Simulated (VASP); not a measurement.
**SbP: single point with r2SCAN**

The system is SbP.

```xyz
2
Lattice="0.0000 3.1478 3.1478 3.1478 0.0000 3.1478 3.1478 3.1478 0.0000" Properties=species:S:1:pos:R:3 pbc="T T T"
Sb    0.0000    0.0000    0.0000
P     4.7218    4.7218    4.7218
```

```
Program                : VASP 6.6.1
Task                   : single point
Functional             : r2SCAN
Potentials or basis    : VASP PAW PBE potentials, release 64 (Sb, P)
Cutoff                 : 520 eV
k mesh                 : 6 × 6 × 6
Occupations            : gaussian, width 0.1 eV
Spin                   : no spin polarisation
Dipole correction      : no
Further INCAR settings : ALGO = Normal; EDIFF = 1e-06; NBANDS = 12
```

- Pressure: 0.1 GPa
- Band gap on the k mesh: zero (bands 5 and 6 overlap by 0.95 eV)

Levels at points of the mesh, in eV from the Fermi level:
```tsv
k point	band 3	band 4	band 5	band 6	band 7	band 8
(0.00, 0.00, 0.00)	-2.50	-2.50	-2.50	0.43	0.43	0.43
(0.50, 0.00, 0.00)	-3.40	-3.40	-2.53	1.60	1.60	4.35
(0.50, 0.50, 0.00)	-4.44	-4.44	-0.81	-0.68	4.86	4.86
```

Run time: 98 s on 1 thread of Intel Xeon 8259CL, with other jobs on the host, peak memory 0.22 GiB.

Caveat: the PAW data sets were made with another functional, which shifts forces and pressure a little; spin-orbit coupling is left out, which moves the levels of the heavy elements.
